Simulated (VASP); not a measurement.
# MgSi7O15 (a cell with a defect) in VASP: notebook, part 3 of 3

VASP 6.6.1. Earlier steps stand in the parts before.

### 6 Single point, LDA

Input file INCAR:

```
PREC     = Accurate       # precision mode
ENCUT    = 520            # plane-wave cutoff, eV
EDIFF    = 1E-6           # SCF threshold, eV
ISMEAR   = -1             # smearing method
SIGMA    = 0.01           # smearing width, eV
LREAL    = False          # projectors in reciprocal space
LASPH    = True           # aspherical terms in the spheres
NELM     = 120            # most SCF steps
ALGO     = Normal         # electronic algorithm
ISIF     = 2              # what is computed and relaxed
LWAVE    = False          # write WAVECAR
LCHARG   = False          # write CHGCAR
NBANDS   = 77             # bands
GGA_COMPAT= False
```

Input file KPOINTS:

```
Automatic mesh
0
Gamma
  1 1 1
  0.25 0.25 0.25
```

Input file POSCAR:

```
MgSi7O15
1.0
    0.0000000000      5.0813926894      7.0944098913
    5.0813926894      0.0000000000      7.0944098913
    5.0813926894      5.0813926894      0.0000000000
Si Mg O
7 1 15
Direct
    0.2410762626      0.2460958832      0.4389696577
    0.7540854213      0.7358178410      0.9563614784
    0.0311440294      0.7022450692      0.1584326896
    0.6818131888      0.0342936027      0.5066440399
    0.4075981803      0.8433574157      0.3518054092
    0.9469339734      0.3102578599      0.8852519958
    0.0094008905      0.0011817435      0.3051854038
    0.4781132496      0.6057728965      0.8234419231
    0.1291998679      0.2174745215      0.6805445740
    0.5476946206      0.7665893630      0.1270138013
    0.8992494497      0.8825167386      0.3197495464
    0.4671317798      0.1883919596      0.4290570768
    0.8535824140      0.7942659949      1.0403714484
    0.2121573302      0.8273881775      0.4072775159
    0.7299446729      0.3665021345      0.9021316462
    0.0578895671      0.1198265377      0.0801757763
    0.5273445987      0.7171816677      0.5362643635
    0.2921379075      0.0968532000      0.3103912551
    0.9294747571      0.5051086104      0.9033590980
    0.2199461688      0.7073615574      1.0140614495
    0.7925687498      0.1442559474      0.4665694298
    0.0886220632      0.4861837160      0.3244170805
    0.6743208141      0.8975438936      0.7370075512
```

Potentials or basis: VASP PAW LDA potentials, release 64 (Si, Mg, O).

Started as:

```
$ cat potpaw_LDA.64/Si/POTCAR potpaw_LDA.64/Mg/POTCAR potpaw_LDA.64/O/POTCAR > POTCAR
$ mpirun -np 1 vasp_std > vasp.out
```

OUTCAR:

```text
PREC = Accurate
   ENCUT = 520
   EDIFF = 1E-6
   ISMEAR = -1
   LREAL = False
   LASPH = True
   NELM = 120
   ISIF = 2

 ion  position               nearest neighbor table
   1  0.241  0.246  0.439-   9 1.61  18 1.62  22 1.62  12 1.66   5 3.03   4 3.14
   2  0.754  0.736  0.956-  19 1.62  10 1.62  13 1.63  23 1.65   5 3.08   6 3.08   3 3.11
   3  0.031  0.702  0.158-  20 1.56  22 1.62  13 1.63  11 1.78   7 3.07   2 3.11   8 3.36
   4  0.682  0.034  0.507-  12 1.59  23 1.60  21 1.65  11 1.79   7 2.49   1 3.14
   5  0.408  0.843  0.352-  17 1.57  10 1.65  18 1.66  14 1.67   7 2.89   1 3.03   2 3.08   8 3.23

   6  0.947  0.310  0.885-  15 1.57   9 1.64  16 1.65  19 1.66   7 3.06   2 3.08   8 3.19
   7  0.009  0.001  0.305-  16 1.58  14 1.60  21 1.66  11 1.78   4 2.49   5 2.89   6 3.06   3 3.07

[... 538 lines left out ...]
  external PRESSURE =     -47.4031118 kB  Pullay stress =       0.0000000 kB

 VOLUME and BASIS-vectors are now :
 -----------------------------------------------------------------------------
  energy-cutoff  :      520.00
  volume of cell :      366.36
      direct lattice vectors                 reciprocal lattice vectors
     0.000000000  5.081392689  7.094409891    -0.098398221  0.098398221  0.070478025
     5.081392689  0.000000000  7.094409891     0.098398221 -0.098398221  0.070478025
     5.081392689  5.081392689  0.000000000     0.098398221  0.098398221 -0.070478025

 POSITION                                       TOTAL-FORCE (eV/Angst)
 -----------------------------------------------------------------------------------
      3.48109      3.45558      3.45620        -0.011588     -0.006617      0.010564
      8.59863      8.69145     10.56998         0.012032     -0.054683     -0.007109
      4.37344      0.96331      5.20296         0.111403     -0.032465     -0.043174
      2.74872      6.03902      5.08036         0.019686     -0.027025     -0.001932
      6.07309      3.85883      8.87479        -0.044258     -0.102949     -0.019978
      6.07486      9.31006      8.91903        -0.044107      0.126009      0.069015
[... 15 lines left out ...]
      4.11898      2.09881      4.07791        -0.112696      0.075562      0.193185
      8.30580      7.17151     11.15145        -0.094333      0.131691      0.138809
 -----------------------------------------------------------------------------------
    total drift:                                0.001089      0.000282      0.000909

  FREE ENERGIE OF THE ION-ELECTRON SYSTEM (eV)
  ---------------------------------------------------
  free  energy   TOTEN  =      -190.8963976870 eV

  energy  without entropy=     -190.8963976870  energy(sigma->0) =     -190.89639769
```

Wall time 6.1 min (1 thread of AMD EPYC (Zen 3), shared host); peak memory 0.43 GiB.

What came out:

```yaml
Free_energy: -190.8964 eV
Pressure: -4.7 GPa
Largest_force: 0.682 eV/Å
Band_gap_on_the_k_mesh: 4.57 eV
```

Forces on the atoms (eV/Å):
```
Si  -0.012 -0.007  0.011
Si   0.012 -0.055 -0.007
Si   0.111 -0.032 -0.043
Si   0.020 -0.027 -0.002
Si  -0.044 -0.103 -0.020
Si  -0.044  0.126  0.069
Si  -0.037  0.043  0.017
Mg  -0.003  0.028  0.075
O    0.144 -0.172  0.141
O    0.189  0.183  0.277
O    0.053  0.028  0.185
O   -0.047  0.139 -0.295
O   -0.186  0.219 -0.207
O    0.043 -0.322  0.429
O    0.077  0.025  0.363
O    0.147 -0.167 -0.210
O    0.118 -0.246 -0.163
O    0.096  0.366 -0.134
O    0.120 -0.221 -0.291
O    0.049  0.013 -0.201
O   -0.599 -0.025 -0.324
O   -0.113  0.076  0.193
O   -0.094  0.132  0.139
```
